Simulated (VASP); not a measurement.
Set up this calculation in VASP 6.6.1, as the native input.

```
Task                   : single point
Functional             : PBE
Dispersion             : D3(BJ)
Potentials or basis    : VASP PAW PBE potentials, release 64 (In_d, Sb, Cl, H)
Cutoff                 : 400 eV
k mesh                 : 6 × 6 × 1
Occupations            : gaussian, width 0.05 eV
Spin                   : no spin polarisation
Dipole correction      : yes
Further INCAR settings : ALGO = Normal; EDIFF = 1e-06; NBANDS = 21; NELMDL = -8
```

The structure of InSbHCl lies in POSCAR:

```
InSbHCl
1.0
    4.6453220953      0.0000000000      0.0000000000
   -2.3226610477      4.0229669433      0.0000000000
    0.0000000000      0.0000000000     18.7745578568
In Sb Cl H
1 1 1 1
Direct
    0.3333333333      0.6666666667      0.2543100026
    0.6666666667      0.3333333333      0.2130542850
   -0.0886161893      0.0886161893      0.3650982308
    0.0886161893     -0.0886161893      0.3650982308
```

These files were run (other wordings do the same):

INCAR

```
PREC = Accurate
ENCUT = 400
EDIFF = 1E-6
ISMEAR = 0
SIGMA = 0.05
LREAL = F
LASPH = T
NELM = 120
ALGO = Normal
ISIF = 2
LWAVE = F
LCHARG = F
LDIPOL = T
IDIPOL = 3
DIPOL = 0.5 0.5 0.299
GGA = PE
IVDW = 12
NBANDS = 21
GGA_COMPAT = F
NELMDL = -8
```

KPOINTS

```
regular mesh
0
Gamma
  6 6 1
```

Potentials or basis: VASP PAW PBE potentials, release 64 (In_d, Sb, Cl, H).

Command:

```bash
$ cat potpaw_PBE.64/In_d/POTCAR potpaw_PBE.64/Sb/POTCAR potpaw_PBE.64/Cl/POTCAR potpaw_PBE.64/H/POTCAR > POTCAR
$ mpirun -np 1 vasp_std > vasp.out
```

It gave:

```
Largest force              : 2.587 eV/Å
Band gap on the k mesh     : 0.58 eV (least direct gap 0.66 eV)
Dispersion energy per atom : -0.133 eV
```

Caveat: semilocal functionals underestimate gaps, and a narrow one can read as zero; spin-orbit coupling is left out, which moves the levels of the heavy elements.

Wall time 2.7 min on 1 thread of Intel Xeon 8481C, with other jobs on the host, peak memory 0.37 GiB.
